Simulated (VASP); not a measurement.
## Ga2O3: single point with PBE

The system is Ga2O3.

```xyz
10
Lattice="2.4673 1.4245 4.4358 -2.4673 1.4245 4.4358 0.0000 -2.8490 4.4358" Properties=species:S:1:pos:R:3 pbc="T T T"
Ga    0.0000    0.0000   11.3829
Ga    0.0000    0.0000    4.7291
Ga    0.0000    0.0000    1.9246
Ga    0.0000    0.0000    8.5784
O     0.9689   -1.4245    5.5448
O    -1.7181   -0.1269    5.5448
O    -0.9689    1.4245    7.7627
O    -0.7492   -1.5514    7.7627
O     1.7181    0.1269    7.7627
O     0.7492    1.5514    5.5448
```

This cell differs from its parent crystal: strain -1.0%.

```json
{
 "Program": "VASP 6.6.1",
 "Task": "single point",
 "Functional": "PBE",
 "Potentials or basis": "VASP PAW PBE potentials, release 64 (Ga_d, O)",
 "Cutoff": "520 eV",
 "k mesh": "6 × 6 × 6",
 "Occupations": "fermi-dirac, width 0.02 eV",
 "Spin": "no spin polarisation"
}
```

```json
{
 "Pressure": "18.3 GPa",
 "Largest force": "0.090 eV/Å",
 "Band gap on the k mesh": "3.18 eV (least direct gap 3.45 eV)"
}
```

Forces in eV/Å, atoms in the order of the input:
```
Ga   0.000  0.000  0.090
Ga   0.000  0.000  0.090
Ga   0.000  0.000 -0.090
Ga   0.000  0.000 -0.090
O    0.011  0.000  0.000
O   -0.005 -0.010  0.000
O   -0.011  0.000  0.000
O    0.005 -0.010  0.000
O    0.005  0.010  0.000
O   -0.005  0.010  0.000
```

Stress tensor (GPa, compression positive):
```
19.04  0.00  0.00
 0.00 19.04  0.00
 0.00  0.00 16.90
```

Levels at points of the mesh, in eV from the valence-band top:
| k point | band 40 | band 41 | band 42 | band 43 | band 44 | band 45 | band 46 | band 47 | band 48 | band 49 |
| --- | --- | --- | --- | --- | --- | --- | --- | --- | --- | --- |
| (0.00, 0.00, 0.00) | -0.35 | -0.30 | -0.30 | -0.27 | -0.27 | 3.18 | 7.00 | 7.08 | 9.26 | 10.43 |
| (0.50, 0.00, 0.00) | -1.22 | -1.03 | -1.03 | -0.16 | -0.16 | 6.74 | 6.74 | 7.06 | 7.06 | 10.16 |
| (0.50, 0.50, 0.00) | -1.07 | -0.88 | -0.70 | -0.25 | -0.14 | 6.92 | 7.10 | 7.92 | 8.11 | 9.00 |
| (0.50, 0.50, 0.50) | -1.53 | -0.30 | -0.30 | -0.30 | -0.30 | 6.21 | 6.21 | 8.18 | 8.18 | 9.76 |

It took 4.2 min on 1 thread of Intel(R) Xeon(R) Platinum 8259CL CPU @ 2.50GHz (Skylake/Cascade Lake) (shared host), peak memory 0.3 GiB.

Caveat: the cell differs from its parent crystal (strain -1.0%); the cell stands under pressure. A k mesh can miss the band edges.
